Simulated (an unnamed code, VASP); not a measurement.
**Ge3W2 in VASP and in the unnamed code**

```
Ge W
1.0
     4.72493    0.00000    0.00000
     0.00000    4.72493    0.00000
     0.00000    0.00000    5.32682
Ge W
3 2
Direct
  0.00000 0.00000 0.76350
  0.00000 0.00000 0.23650
  0.50000 0.50000 0.50000
  0.00000 0.50000 0.50000
  0.50000 0.00000 0.50000
```

Alike in both runs: task relaxation of cell and atoms; functional PBE; k mesh 8 × 8 × 8; occupations gaussian, width 0.1 eV; no spin polarisation.

|  | VASP | unnamed code |
| --- | --- | --- |
| version | VASP 6.6.1 | unnamed code |
| potentials or method | VASP PAW PBE potentials, release 64 (Ge_d, W_sv) | scalar-relativistic, plane waves, PAW |
| plane-wave cutoff (eV) | 600 | 420 |
| valence electrons in the cell | 70 | 70 |

VASP gave:

```
gap on the k mesh at the Fermi level, each at its own relaxed structure (eV)  : none
relaxed volume (Å³/atom)                                                      : 23.88
relaxed length of the cell vector where the two differ most in proportion (Å) : 4.728
```

Task: Estimate the unnamed code's values.

Result: gap on the k mesh at the Fermi level, each at its own relaxed structure (eV): none; relaxed volume (Å³/atom): 23.87; relaxed length of the cell vector where the two differ most in proportion (Å): 4.726.

A gap of «none» marks a metal or a gap that the smearing closes.

Spin-orbit coupling is off throughout.

Cost of the runs:

|  | VASP | unnamed code |
| --- | --- | --- |
| wall time | not given | 66 s |
| run on | 1 core | 1 thread |
| processor | Intel Xeon 6975P-C (Granite Rapids) | Intel Xeon Platinum 8488C (Sapphire Rapids) |
| launch command | `mpirun -np 1 vasp_std > vasp.out` | `dft run input.yaml --threads 1 --pin off --max-ram 2560MiB --backend cpu --events-out ev --progress --plain --runs-dir out` |

Each time is that of a single run on a host shared with other jobs, which can slow it. The unnamed code's time covers its whole relaxation, of 4 steps. The unnamed code was a development build. These times show the scale of the cost.
